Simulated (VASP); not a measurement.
Crystal: LuCd.

```
Lu Cd
1.0
     3.64099    0.00000    0.00000
     0.00000    3.64099    0.00000
     0.00000    0.00000    3.64099
Lu Cd
1 1
Direct
  0.50000 0.50000 0.50000
  0.00000 0.00000 0.00000
```

```yaml
Program: VASP 6.6.1
Task: relaxation of cell and atoms
Functional: PBEsol
Potentials_or_basis: VASP PAW PBE potentials, release 64 (Lu, Cd)
Cutoff: 600 eV
k_mesh: 8 × 8 × 8
Occupations: fermi-dirac, width 0.1 eV
Spin: no spin polarisation
```

At the start: pressure -1.6 GPa; volume 24.13 Å³/atom.

Task: How do energy, volume and symmetry change on relaxing?

Result: Over 13 steps the energy falls by 3.1 meV/atom and the volume is 23.56 Å³/atom (-2.4 %); space group Pm-3m (No. 221, to 0.1 Å) before and after.

The path:
```tsv
step	energy change (eV)	largest force (eV/Å)	pressure (GPa)	volume (Å³)
1	0.0000	0.0000	-1.62	48.27
2	-0.0049	0.0000	0.78	46.58
3	-0.0061	0.0000	0.09	47.09
4	-0.0061	0.0000	-0.10	47.15
5	-0.0061	0.0000	-0.05	47.12
6	-0.0061	0.0000	-0.02	47.12
7	-0.0061	0.0000	-0.03	47.12
8	-0.0061	0.0000	-0.05	47.12
9	-0.0061	0.0000	-0.05	47.12
10	-0.0061	0.0000	-0.04	47.12
11	-0.0061	0.0000	-0.03	47.12
12	-0.0061	0.0000	-0.01	47.12
13	-0.0061	0.0000	0.00	47.11
```

Final structure:
```cif
data_structure
_symmetry_space_group_name_H-M 'P 1'
_symmetry_Int_Tables_number 1
_cell_length_a 3.6117
_cell_length_b 3.6117
_cell_length_c 3.6117
_cell_angle_alpha 90.000
_cell_angle_beta 90.000
_cell_angle_gamma 90.000
_cell_volume 47.11
loop_
_atom_site_label
_atom_site_type_symbol
_atom_site_fract_x
_atom_site_fract_y
_atom_site_fract_z
_atom_site_occupancy
Lu1 Lu 0.50000 0.50000 0.50000 1
Cd1 Cd 0.00000 0.00000 0.00000 1
```

Caveat: the PAW data sets were made with another functional, which shifts forces and pressure a little.

The PBEsol cell relaxation behind this (2 atoms in its input) took 1.8 min (wall time) on one MPI rank of Intel Xeon 6975P-C (Granite Rapids). Command: `mpirun -np 1 vasp_std > vasp.out`. The host was shared with other jobs.
